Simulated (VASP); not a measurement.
Set up this calculation in VASP 6.6.1, as the native input.

```yaml
Task: relaxation of cell and atoms
Functional: BLYP
Potentials_or_basis: VASP PAW PBE potentials, release 64 (Sn_d)
Cutoff: 500 eV
k_mesh: 11 × 11 × 11
Occupations: fermi-dirac, width 0.1 eV
Spin: no spin polarisation
Dipole_correction: no
Further_INCAR_settings: ALGO = Normal; EDIFF = 1e-07; IBRION = 2; EDIFFG = -0.01; NSW = 80; ISIF = 3
```

The structure of Sn lies in POSCAR:

```
Sn
1.0
    0.0000000000      2.4111428816      2.4111428816
    2.4111428816      0.0000000000      2.4111428816
    2.4111428816      2.4111428816      0.0000000000
Sn
1
Direct
    0.0000000000      0.0000000000      0.0000000000
```

This isn't the form of Sn at room conditions, which is tetragonal (white tin).

One way to write it, as run:

INCAR

```
AGGAC = 1.0
AGGAX = 1.0
ALDAC = 0.0
ALDAX = 1.0
ALGO = Normal
EDIFF = 1E-7
EDIFFG = -0.01
ENCUT = 500
GGA = B5
GGA_COMPAT = False
IBRION = 2
ISIF = 3
ISMEAR = -1
LASPH = True
LCHARG = False
LREAL = False
LWAVE = False
NELM = 120
NELMIN = 4
NSW = 80
PREC = Accurate
SIGMA = 0.1
```

KPOINTS

```
k-points
0
Gamma
  11 11 11
```

Potentials or basis: VASP PAW PBE potentials, release 64 (Sn_d).

The run is started by

```console
$ cat potpaw_PBE.64/Sn_d/POTCAR > POTCAR
$ mpirun -np 1 vasp_std > vasp.out
```

Results of the run:

```json
{
 "Relaxed volume": "30.88 Å³/atom",
 "Relaxed cell": "a = 3.522 Å, b = 3.522 Å, c = 3.522 Å, α = 60.00°, β = 60.00°, γ = 60.00°",
 "Space group after relaxing (to 0.1 Å)": "Fm-3m (No. 225)",
 "Energy gained by relaxing": "35.4 meV/atom",
 "Ionic steps": "3",
 "Pressure after relaxing": "0.0 GPa",
 "Band gap on the k mesh": "zero (bands 7 and 8 overlap by 7.91 eV)"
}
```

Caveat: the PAW data sets were made with another functional, which shifts forces and pressure a little; spin-orbit coupling is left out, which moves the levels of the heavy elements.

Run time: 37 s on 1 thread of Intel(R) Xeon(R) Platinum 8488C (Sapphire Rapids), on a shared host, peak memory 0.16 GiB.
